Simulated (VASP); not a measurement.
# PbI2 (P-3m1) in VASP: a series of runs, part 2 of 2

VASP 6.6.1. Earlier steps stand in the parts before.

## Step 3: Single point, r2SCAN

Input file POSCAR:

```
PbI2
1.0
    4.5657260700      0.0000000000      0.0000000000
   -2.2828630350      3.9540347633      0.0000000000
    0.0000000000      0.0000000000      7.0410821704
Pb I
1 2
Direct
    0.0000000000      0.0000000000      0.0000000000
    0.3333333333      0.6666666667      0.2667794085
    0.6666666667      0.3333333333      0.7332205915
```

Input file INCAR.step1:

```
SYSTEM = PbI2
ALGO = Normal
EDIFF = 1E-5
ENCUT = 550
GGA = PE
GGA_COMPAT = .FALSE.
ISMEAR = 0
LASPH = .TRUE.
LCHARG = .FALSE.
LREAL = .FALSE.
LWAVE = .TRUE.
NBANDS = 21
NELM = 120
PREC = Accurate
SIGMA = 0.01
```

Input file INCAR.step2:

```
SYSTEM = PbI2
ALGO = Normal
EDIFF = 1E-6
ENCUT = 550
GGA_COMPAT = .FALSE.
ISIF = 2
ISMEAR = 0
ISTART = 1
LASPH = .TRUE.
LCHARG = .FALSE.
LMIXTAU = .TRUE.
LREAL = .FALSE.
LWAVE = .FALSE.
METAGGA = R2SCAN
NBANDS = 21
NELM = 120
PREC = Accurate
SIGMA = 0.01
```

Input file KPOINTS:

```
k-points
0
G
  6 6 2
  0 0 0
```

Potentials or basis: VASP PAW PBE potentials, release 64 (Pb_d, I).

On the command line:

```
> cat potpaw_PBE.64/Pb_d/POTCAR potpaw_PBE.64/I/POTCAR > POTCAR
> cp INCAR.step1 INCAR
> mpirun -np 1 vasp_std > vasp.out
> cp INCAR.step2 INCAR
> mpirun -np 1 vasp_std > vasp.out
```

OUTCAR:

```text
SYSTEM = PbI2
   EDIFF = 1E-6
   ENCUT = 550
   ISIF = 2
   ISMEAR = 0
   ISTART = 1
   LASPH = .TRUE.
   LREAL = .FALSE.
   METAGGA = R2SCAN
   NELM = 120
   PREC = Accurate

 ion  position               nearest neighbor table
   1  0.000  0.000  0.000-   2 3.24   3 3.24   2 3.24   3 3.24   3 3.24   2 3.24
   2  0.333  0.667  0.267-   1 3.24   1 3.24   1 3.24
   3  0.667  0.333  0.733-   1 3.24   1 3.24   1 3.24

  LATTYP: Found a hexagonal cell.
 ALAT       =     4.5657260700
 C/A-ratio  =     1.5421604499

  Lattice vectors:

 A1 = (   4.5657260700,   0.0000000000,   0.0000000000)
 A2 = (  -2.2828630350,   3.9540347633,   0.0000000000)
 A3 = (   0.0000000000,   0.0000000000,   7.0410821704)

Analysis of symmetry for initial positions (statically):
=====================================================================
 Subroutine PRICEL returns:
 Original cell was already a primitive cell.

 Routine SETGRP: Setting up the symmetry group for a
 hexagonal supercell.

[... 153 lines left out ...]
  ---------------------------------------------------
  free energy    TOTEN  =      -107.67375245 eV

  energy without entropy =     -107.67375245  energy(sigma->0) =     -107.67375245

 E-fermi :   2.3895     XC(G=0):  -8.5110

 val. band max:        2.3096090893   @ k =   0.0000   0.0000   0.5000
 cond. band min:       4.9314491668   @ k =   0.0000   0.0000   0.5000
 fundamental gap:      2.6218400776
 Fermi energy:         2.3895301349

 k-point     1 :       0.0000    0.0000    0.0000
  band No.  band energies     occupation
      1     -14.4194      2.00000
      2     -14.4194      2.00000
      3     -14.4024      2.00000
      4     -14.3963      2.00000
      5     -14.3963      2.00000
      6     -10.2684      2.00000
[... 325 lines left out ...]
     20      10.4836      0.00000
     21      10.9679      0.00000

------------------------ aborting loop because EDIFF is reached ----------------------------------------

  FORCE on cell =-STRESS in cart. coord.  units (eV):
  Direction    XX          YY          ZZ          XY          YZ          ZX
  --------------------------------------------------------------------------------------
  -------------------------------------------------------------------------------------
  Total        0.5631709      0.5631709      0.5674201      0.0000000     -0.0000000      0.0000000
  in kB        7.0984088      7.0984088      7.1519674      0.0000000     -0.0000000      0.0000000
  external PRESSURE =       7.1162616 kB  Pullay stress =       0.0000000 kB

 VOLUME and BASIS-vectors are now :
 -----------------------------------------------------------------------------
  energy-cutoff  :      550.00
  volume of cell :      127.11
      direct lattice vectors                 reciprocal lattice vectors
     4.565726070  0.000000000  0.000000000     0.219023214  0.126453112  0.000000000
    -2.282863035  3.954034763  0.000000000     0.000000000  0.252906224  0.000000000
     0.000000000  0.000000000  7.041082170     0.000000000  0.000000000  0.142023623

 POSITION                                       TOTAL-FORCE (eV/Angst)
 -----------------------------------------------------------------------------------
      0.00000      0.00000      0.00000         0.000000      0.000000      0.000000
     -0.00000      2.63602      1.87842        -0.000000     -0.000000     -0.006028
      2.28286      1.31801      5.16267         0.000000      0.000000      0.006028
 -----------------------------------------------------------------------------------
    total drift:                               -0.000000     -0.000000     -0.000000

  FREE ENERGIE OF THE ION-ELECTRON SYSTEM (eV)
  ---------------------------------------------------
  free  energy   TOTEN  =      -107.6737524533 eV

  energy  without entropy=     -107.6737524533  energy(sigma->0) =     -107.67375245
```

OUTCAR.step1:

```text
SYSTEM = PbI2
   EDIFF = 1E-5
   ENCUT = 550
   GGA = PE
   ISMEAR = 0
   LASPH = .TRUE.
   LREAL = .FALSE.
   NELM = 120
[... 547 lines left out ...]
      0.00000      0.00000      0.00000         0.000000      0.000000      0.000000
     -0.00000      2.63602      1.87842        -0.000000      0.000000      0.044277
      2.28286      1.31801      5.16267         0.000000     -0.000000     -0.044277
 -----------------------------------------------------------------------------------
    total drift:                               -0.000000     -0.000000     -0.000000

  FREE ENERGIE OF THE ION-ELECTRON SYSTEM (eV)
  ---------------------------------------------------
  free  energy   TOTEN  =        -8.5689147049 eV

  energy  without entropy=       -8.5689147049  energy(sigma->0) =       -8.56891470
```

OSZICAR.step1:

```text
N       E                     dE             d eps       ncg     rms          rms(c)
DAV:   1     0.243072943561E+03    0.24307E+03   -0.12160E+04   588   0.123E+03
DAV:   2     0.179042131850E+02   -0.22517E+03   -0.21460E+03   616   0.303E+02
DAV:   3    -0.756066350546E+01   -0.25465E+02   -0.24915E+02   754   0.110E+02
DAV:   4    -0.872820011565E+01   -0.11675E+01   -0.11657E+01   818   0.253E+01
DAV:   5    -0.875524797398E+01   -0.27048E-01   -0.27043E-01   777   0.343E+00    0.351E+00
DAV:   6    -0.857016632534E+01    0.18508E+00   -0.45080E-01   799   0.427E+00    0.237E+00
DAV:   7    -0.856617783422E+01    0.39885E-02   -0.17501E-01   793   0.192E+00    0.111E+00
DAV:   8    -0.856869106610E+01   -0.25132E-02   -0.21986E-02   678   0.128E+00    0.212E-01
DAV:   9    -0.856875447285E+01   -0.63407E-04   -0.28165E-03   711   0.397E-01    0.995E-02
DAV:  10    -0.856889268086E+01   -0.13821E-03   -0.38570E-04   678   0.142E-01    0.273E-02
DAV:  11    -0.856891445962E+01   -0.21779E-04   -0.53614E-05   745   0.402E-02    0.153E-02
DAV:  12    -0.856891470492E+01   -0.24529E-06   -0.81133E-06   429   0.164E-02
   1 F= -.85689147E+01 E0= -.85689147E+01  d E =-.339194E-14
```

Run time: 6.5 min. Hardware: 1 thread of Oxide Virtual Turin-like, shared host; peak memory 0.25 GiB.

Results:

```
Free energy            : -107.6738 eV
Pressure               : 0.7 GPa
Largest force          : 0.006 eV/Å
Band gap on the k mesh : 2.62 eV
```

Forces in eV/Å, atoms in the order of the input:
```
Pb   0.000  0.000  0.000
I    0.000  0.000 -0.006
I    0.000  0.000  0.006
```

Caveat: the k points lie up to 0.45 Å⁻¹ apart; the PAW data sets were made with another functional, which shifts forces and pressure a little; spin-orbit coupling is left out, which moves the levels of the heavy elements. A k mesh can miss the band edges.

## Step 4: Single point, HSE06

POSCAR is that of step 3.

Input file INCAR.step1:

```
SYSTEM = PbI2
PREC     = Accurate       ! precision mode
ENCUT    = 400            ! plane-wave cutoff, eV
EDIFF    = 1E-5           ! SCF threshold, eV
ISMEAR   = 0              ! smearing method
SIGMA    = 0.01           ! smearing width, eV
LREAL    = .False.        ! projectors in reciprocal space
LASPH    = .True.         ! aspherical terms in the spheres
NELM     = 120            ! most SCF steps
ALGO     = Normal         ! electronic algorithm
ISIF     = 2              ! what is computed and relaxed
LWAVE    = .True.         ! write WAVECAR
NBANDS   = 21             ! bands
GGA      = PE             ! functional
GGA_COMPAT= .False.
```

Input file INCAR.step2:

```
SYSTEM = PbI2
PREC     = Accurate       ! precision mode
ENCUT    = 400            ! plane-wave cutoff, eV
EDIFF    = 1E-6           ! SCF threshold, eV
ISMEAR   = 0              ! smearing method
SIGMA    = 0.01           ! smearing width, eV
LREAL    = .False.        ! projectors in reciprocal space
LASPH    = .True.         ! aspherical terms in the spheres
NELM     = 120            ! most SCF steps
ALGO     = Normal         ! electronic algorithm
ISIF     = 2              ! what is computed and relaxed
LWAVE    = .False.        ! write WAVECAR
LCHARG   = .True.         ! write CHGCAR
GGA      = PE             ! functional
LHFCALC  = .True.         ! exact exchange
HFSCREEN = 0.2079         ! screening, 1/A
PRECFOCK = Normal       
LELF     = .True.         ! ELF
LVHAR    = .True.       
NBANDS   = 21             ! bands
ISTART   = 1            
GGA_COMPAT= .False.
```

Input file KPOINTS:

```
regular mesh
0
Gamma
  6 6 2
  0 0 0
```

On the command line:

```
> cat potpaw_PBE.64/Pb_d/POTCAR potpaw_PBE.64/I/POTCAR > POTCAR
> cp INCAR.step1 INCAR
> mpirun -np 1 vasp_std > vasp.out
> cp INCAR.step2 INCAR
> mpirun -np 1 vasp_std > vasp.out
```

It took 79 min on 1 thread of Oxide Virtual Turin-like, shared host; peak memory 0.3 GiB.

The run converged. Its results:

```yaml
Free_energy: -10.3362 eV
Pressure: 0.7 GPa
Largest_force: 0.077 eV/Å
Band_gap_on_the_k_mesh: 2.93 eV
```

Forces on the atoms (eV/Å):
```
Pb   0.000  0.000  0.000
I    0.000  0.000 -0.077
I    0.000  0.000  0.077
```

Stress tensor (GPa, compression positive):
```
0.71 0.00 0.00
0.00 0.71 0.00
0.00 0.00 0.58
```

Levels at points of the mesh, in eV from the valence-band top:
```csv
k point,band 11,band 12,band 13,band 14,band 15,band 16,band 17,band 18
"(0.00, 0.00, 0.00)",-1.15,-1.08,-1.08,-0.87,3.18,4.07,4.07,7.19
"(0.50, 0.00, 0.00)",-2.28,-1.76,-0.93,-0.45,3.55,4.38,5.44,5.80
"(0.00, 0.00, 0.50)",-1.30,-0.89,-0.89,0.00,2.93,3.88,3.88,7.19
"(0.50, 0.00, 0.50)",-1.92,-1.49,-1.32,-0.80,3.89,4.44,4.86,6.53
```

Caveat: the k points lie up to 0.45 Å⁻¹ apart; the PAW data sets were made with another functional, which shifts forces and pressure a little; spin-orbit coupling is left out, which moves the levels of the heavy elements; this functional lacks dispersion, which binds layers or chains, so the pressure and a relaxed spacing across them are unreliable.

## Step 5: The runs side by side

| level | k mesh | cutoff (eV) | grid for exact exchange (PRECFOCK) | share of exact exchange | screening parameter | gap on the mesh (eV) | pressure (GPa) | largest force (eV/Å) |
| --- | --- | --- | --- | --- | --- | --- | --- | --- |
| PBE | 6 × 6 × 4 | 500 | - | - | - | 2.23 | 1.2 | 0.05 |
| r2SCAN | 6 × 6 × 2 | 550 | - | - | - | 2.62 | 0.7 | 0.01 |
| HSE06 | 6 × 6 × 2 | 400 | Normal | 0.25 | 0.2079 1/Å | 2.93 | 0.7 | 0.08 |

Alike in all rows: task single point; potentials or basis VASP PAW PBE potentials, release 64 (Pb_d, I); no spin polarisation; cell as given; smearing gaussian 0.01 eV.

Caveats: some runs use coarse meshes; spin-orbit coupling is left out, which moves the levels of the heavy elements; this functional lacks dispersion, which binds layers or chains, so the pressure and a relaxed spacing across them are unreliable (at least some runs); the PAW data sets were made with another functional, which shifts forces and pressure a little (at least some runs).

Absolute energies hang on the potentials; compare differences alone.
